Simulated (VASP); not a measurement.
# K (P-1) in VASP: single point with PBEsol

Aim: the single point of K with PBEsol.

All numbers are computed with VASP 6.6.1; they aren't measurements. Logs are shortened: lines on timing, memory, paths and dates and some standing lists are left out, and cuts for length are marked.

### Step 1. The cell of the first run

The typed cell holds 2 atoms: a = 4.414 Å, b = 4.419 Å, c = 8.576 Å, α = 104.77°, β = 104.49°, γ = 90.02°.

### Step 2. Single point, PBEsol (one atom moved)

INCAR reads:

```
SYSTEM = K
  PREC = Accurate
  ENCUT = 520
  EDIFF = 1E-7
  ISMEAR = 0
  SIGMA = 0.1
  LREAL = .False.
  LASPH = .True.
  NELM = 60
  ALGO = Fast
  ISIF = 2
  LWAVE = .False.
  LCHARG = .False.
  GGA = PS
  NBANDS = 16
```

KPOINTS reads:

```
regular mesh
0
Gamma
  10 10 6
  0 0 0
```

POSCAR reads:

```
K
1.0
    4.4144247520      0.0000000000      0.0000000000
   -0.0015065291      4.4190526552      0.0000000000
   -2.1457294154     -2.1873041691      8.0101231435
K
2
Direct
    0.3705504470      0.6314581974      0.7520546002
    0.6311895000      0.3790404000      0.2493598600
```

Potentials or basis: VASP PAW PBE potentials, release 64 (K_sv).

Launch:

```
$ cat potpaw_PBE.64/K_sv/POTCAR > POTCAR
$ mpirun -np 1 vasp_std > vasp.out
```

OUTCAR:

```text
SYSTEM = K
   PREC = Accurate
   ENCUT = 520
   EDIFF = 1E-7
   ISMEAR = 0
   LREAL = .False.
   LASPH = .True.
   NELM = 60
   ISIF = 2
   GGA = PS

 ion  position               nearest neighbor table
   1  0.371  0.631  0.752-
   2  0.631  0.379  0.249-

  LATTYP: Found a triclinic cell.
 ALAT       =    10.5923635311
 B/A-ratio  =     0.4167554049
 C/A-ratio  =     0.4171923385
 COS(alpha) =     0.0003409167
 COS(beta)  =     0.2109052743
 COS(gamma) =     0.6194708742

  Lattice vectors:

 A1 = (   6.5616606965,  -2.2317484861,  -8.0101231435)
 A2 = (   4.4144247520,   0.0000000000,   0.0000000000)
 A3 = (   0.0015065291,  -4.4190526552,   0.0000000000)

Analysis of symmetry for initial positions (statically):
=====================================================================
 Subroutine PRICEL returns:
 Original cell was already a primitive cell.

 Routine SETGRP: Setting up the symmetry group for a
 triclinic supercell.

 Subroutine GETGRP returns: Found  2 space group operations
 (whereof  1 operations were pure point group operations)
 out of a pool of  2 trial point group operations.

The static configuration has the point symmetry C_1 .
 The point group associated with its full space group is S_2 .

Analysis of symmetry for dynamics (positions and initial velocities):
=====================================================================
 Subroutine PRICEL returns:
 Original cell was already a primitive cell.

 Routine SETGRP: Setting up the symmetry group for a
 triclinic supercell.

 Subroutine GETGRP returns: Found  2 space group operations
 (whereof  1 operations were pure point group operations)
 out of a pool of  2 trial point group operations.

The dynamic configuration has the point symmetry C_1 .
 The point group associated with its full space group is S_2 .

 Subroutine INISYM returns: Found  2 space group operations
 (whereof  1 operations are pure point group operations),
 and found     1 'primitive' translations

----------------------------------------------------------------------------------------

                                     Primitive cell

  volume of cell :     156.2581

  direct lattice vectors                    reciprocal lattice vectors
     4.414424752  0.000000000  0.000000000     0.226530082  0.000077228  0.060703334
    -0.001506529  4.419052655  0.000000000     0.000000000  0.226292846  0.061793218
    -2.145729415 -2.187304169  8.010123143     0.000000000  0.000000000  0.124842026

  length of vectors
     4.414424752  4.419052912  8.576160389     0.234522448  0.234578033  0.124842026

  position of ions in fractional coordinates (direct lattice)
     0.370550447  0.631458197  0.752054600
     0.631189500  0.379040400  0.249359860

  ion indices of the primitive-cell ions
   primitive index   ion index
                 1           1
                 2           2

----------------------------------------------------------------------------------------

 KPOINTS: regular mesh

Automatic generation of k-mesh.
 Grid dimensions read from file:
 generate k-points for:   10   10    6

 Generating k-lattice:

  Cartesian coordinates                     Fractional coordinates (reciprocal lattice)
     0.022653008  0.000007723  0.006070333     0.100000000  0.000000000  0.000000000
     0.000000000  0.022629285  0.006179322     0.000000000  0.100000000  0.000000000
     0.000000000  0.000000000  0.020807004     0.000000000  0.000000000  0.166666667

  Length of vectors
     0.023452245  0.023457803  0.020807004

  Shift w.r.t. Gamma in fractional coordinates (k-lattice)
     0.000000000  0.000000000  0.000000000

 Subroutine IBZKPT returns following result:
 ===========================================

 Found    304 irreducible k-points:

 Following reciprocal coordinates:
            Coordinates               Weight
  0.000000  0.000000  0.000000      1.000000
  0.100000  0.000000  0.000000      2.000000
  0.200000  0.000000  0.000000      2.000000
  0.300000 -0.000000 -0.000000      2.000000
  0.400000  0.000000  0.000000      2.000000
  0.500000  0.000000  0.000000      1.000000
[... 16 lines left out ...]
 -0.400000  0.200000  0.000000      2.000000
 -0.300000  0.200000  0.000000      2.000000
 [... further k-points ...]
   k-points           NKPTS =    304   k-points in BZ     NKDIM =    304   number of bands    NBANDS=     16
   number of dos      NEDOS =    301   number of ions     NIONS =      2
   total plane-waves  NPLWV =  82944
   dimension x,y,z NGX =    36 NGY =   36 NGZ =   64
   dimension x,y,z NGXF=    72 NGYF=   72 NGZF=  128
   ions per type =               2
   NGX,Y,Z   is equivalent  to a cutoff of  13.56, 13.54, 12.41 a.u.
   NGXF,Y,Z  is equivalent  to a cutoff of  27.11, 27.09, 24.81 a.u.
 SYSTEM =  K
   PREC   = accura    normal or accurate (medium, high low for compatibility)
   ISTART =      0    job   : 0-new  1-cont  2-samecut
   ICHARG =      2    charge: 1-file 2-atom 10-const
   ISPIN  =      1    spin polarized calculation?
   LNONCOLLINEAR =      F non collinear calculations
   LSORBIT =      F    spin-orbit coupling
   LASPH  =      T    aspherical Exc in radial PAW
   ENCUT  =  520.0 eV  38.22 Ry    6.18 a.u.   8.21  8.22 15.95*2*pi/ulx,y,z
   NELM   =     60;   NELMIN=  2; NELMDL= -5     # of ELM steps
   EDIFF  = 0.1E-06   stopping-criterion for ELM
   LREAL  =      F    real-space projection
   EDIFFG = 0.1E-05   stopping-criterion for IOM
   NSW    =      0    number of steps for IOM
   IBRION =     -1    ionic relax: 0-MD 1-quasi-New 2-CG
   NFREE  =      0    steps in history (QN), initial steepest desc. (CG)
   ISIF   =      2    stress and relaxation
   ISYM   =      2    0-nonsym 1-usesym 2-fastsym
   POTIM  = 0.5000    time-step for ionic-motion
   TEBEG  =    0.0;   TEEND  =   0.0 temperature during run
   PSTRESS=    0.0 pullay stress
   NELECT =      18.0000    total number of electrons
   NUPDOWN=      -1.0000    fix difference up-down
   EMIN   =  10.00;   EMAX   =-10.00  energy-range for DOS
   EFERMI =   0.00;   METHOD = LEGACY
   ISMEAR =     0;   SIGMA  =   0.10  broadening in eV -4-tet -1-fermi 0-gaus
   EFERMI_NEDOS =   21; number of points for ismear=-14 and -15
   IALGO  =     68    algorithm
   IMIX   =      4    mixing-type and parameters
     AMIX     =   0.40;   BMIX     =  1.00
     AMIX_MAG =   1.60;   BMIX_MAG =  1.00
  volume/ion in A,a.u.               =      78.13       527.24
  Fermi-wavevector in a.u.,A,eV,Ry     =   0.796559  1.505279  8.632990  0.634507
  Thomas-Fermi vector in A             =   1.903106
   LORBIT       =      0    0 simple, 1 ext, 2 COOP (PROOUT), +10 PAW based schemes
   GGA     = PS    functional components
   LHFCALC =     F    Hartree Fock is set to
   AEXX    =    0.0000 exact exchange contribution
   IVDW    =     0    specifies the selected vdW correction
   LEPSILON=     F    determine dielectric tensor
   LRPA    =     F    only Hartree local field effects (RPA)
 non-spin polarized calculation
 RMM-DIIS sequential band-by-band and
 Gauss-broadening in eV      SIGMA  =   0.10
  energy-cutoff  :      520.00
  volume of cell :      156.26
 maximum number of plane-waves:      4232
 NGX is ok and might be reduce to    36
   NGX = 17   NGY = 17   NGZ = 31

 number of electron      18.0000000 magnetization

 Free energy of the ion-electron system (eV)
  ---------------------------------------------------
  ext. energy  EPLUGINS =         0.00000000
  ---------------------------------------------------
  free energy    TOTEN  =        -2.13717575 eV

  energy without entropy =       -2.12837885  energy(sigma->0) =       -2.13277730

 E-fermi :  -0.2660     XC(G=0):  -5.5438

 val. band max:       -0.2762529672   @ k =   0.5000   0.0000   0.5000
 cond. band min:      -0.2658764560   @ k =   0.1000   0.5000   0.1667
 fundamental gap:      0.0103765112
 Fermi energy:        -0.2660040226

 k-point     1 :       0.0000    0.0000    0.0000
  band No.  band energies     occupation
      1     -32.3981      2.00000
      2     -32.3944      2.00000
      3     -15.9739      2.00000
      4     -15.9091      2.00000
      5     -15.9080      2.00000
      6     -15.9050      2.00000
[... 8 lines left out ...]
     15       4.5637      0.00000
     16       4.6449      0.00000

 k-point     2 :       0.1000    0.0000    0.0000
  band No.  band energies     occupation
      1     -32.3978      2.00000
      2     -32.3941      2.00000
      3     -15.9720      2.00000
      4     -15.9152      2.00000
      5     -15.9113      2.00000
      6     -15.9088      2.00000
[... 8 lines left out ...]
     15       4.2365      0.00000
     16       4.5351      0.00000

 k-point     3 :       0.2000    0.0000    0.0000
  band No.  band energies     occupation
      1     -32.3968      2.00000
      2     -32.3936      2.00000
      3     -15.9672      2.00000
      4     -15.9323      2.00000
      5     -15.9272      2.00000
      6     -15.9079      2.00000
[... 8 lines left out ...]
     15       3.8901      0.00000
     16       4.5026      0.00000

 k-point     4 :       0.3000   -0.0000   -0.0000
  band No.  band energies     occupation
      1     -32.3956      2.00000
      2     -32.3929      2.00000
      3     -15.9631      2.00000
      4     -15.9531      2.00000
      5     -15.9442      2.00000
      6     -15.9080      2.00000
[... 8 lines left out ...]
     15       3.7908      0.00000
     16       4.4624      0.00000
[... 324 lines left out ...]
 k-point    22 :       0.5000    0.2000    0.0000
  band No.  band energies     occupation
      1     -32.3930      2.00000
      2     -32.3914      2.00000
      3     -15.9748      2.00000
      4     -15.9704      2.00000
      5     -15.9421      2.00000
      6     -15.9289      2.00000
[... 8 lines left out ...]
     15       3.3652      0.00000
     16       3.7491      0.00000

 k-point    23 :      -0.4000    0.2000    0.0000
  band No.  band energies     occupation
      1     -32.3935      2.00000
      2     -32.3915      2.00000
      3     -15.9692      2.00000
      4     -15.9647      2.00000
      5     -15.9458      2.00000
      6     -15.9286      2.00000
[... 8 lines left out ...]
     15       3.4658      0.00000
     16       3.4924      0.00000

 k-point    24 :      -0.3000    0.2000    0.0000
  band No.  band energies     occupation
      1     -32.3945      2.00000
      2     -32.3919      2.00000
      3     -15.9613      2.00000
      4     -15.9492      2.00000
      5     -15.9434      2.00000
      6     -15.9292      2.00000
[... 8 lines left out ...]
     15       3.1323      0.00000
     16       3.9637      0.00000

 [... further k-points ...]
[... 5 lines left out ...]
  --------------------------------------------------------------------------------------
  -------------------------------------------------------------------------------------
  Total       -0.1689195     -0.1606989     -0.1517105     -0.0056634      0.0142625      0.0315966
  in kB       -1.7320003     -1.6477106     -1.5555487     -0.0580691      0.1462392      0.3239732
  external PRESSURE =      -1.6450865 kB  Pullay stress =       0.0000000 kB

 VOLUME and BASIS-vectors are now :
 -----------------------------------------------------------------------------
  energy-cutoff  :      520.00
  volume of cell :      156.26
      direct lattice vectors                 reciprocal lattice vectors
     4.414424752  0.000000000  0.000000000     0.226530082  0.000077228  0.060703334
    -0.001506529  4.419052655  0.000000000     0.000000000  0.226292846  0.061793218
    -2.145729415 -2.187304169  8.010123143     0.000000000  0.000000000  0.124842026

 POSITION                                       TOTAL-FORCE (eV/Angst)
 -----------------------------------------------------------------------------------
      0.02111      1.14547      6.02405        -0.002420      0.000903     -0.007595
      2.25071      1.12957      1.99740         0.002420     -0.000903      0.007595
 -----------------------------------------------------------------------------------
    total drift:                                0.000002      0.000000     -0.000005

  FREE ENERGIE OF THE ION-ELECTRON SYSTEM (eV)
  ---------------------------------------------------
  free  energy   TOTEN  =        -2.1371757458 eV

  energy  without entropy=       -2.1283788476  energy(sigma->0) =       -2.13277730
```

It took 23 min on 1 thread of AMD EPYC 7R13, shared host; peak memory 0.68 GiB.

What came out:

| Item | Value |
| --- | --- |
| Free energy | -2.1372 eV |
| Pressure | -0.2 GPa |
| Largest force | 0.008 eV/Å |
| Band gap on the k mesh | zero (band 9 reaches 1.06 eV, above the bottom of band 10 at -1.69 eV) |

Forces in eV/Å, atoms in the order of the input:
```
K   -0.002  0.001 -0.008
K    0.002 -0.001  0.008
```

Caveat: the cell differs from its parent crystal (one atom moved); the PAW data sets were made with another functional, which shifts forces and pressure a little.
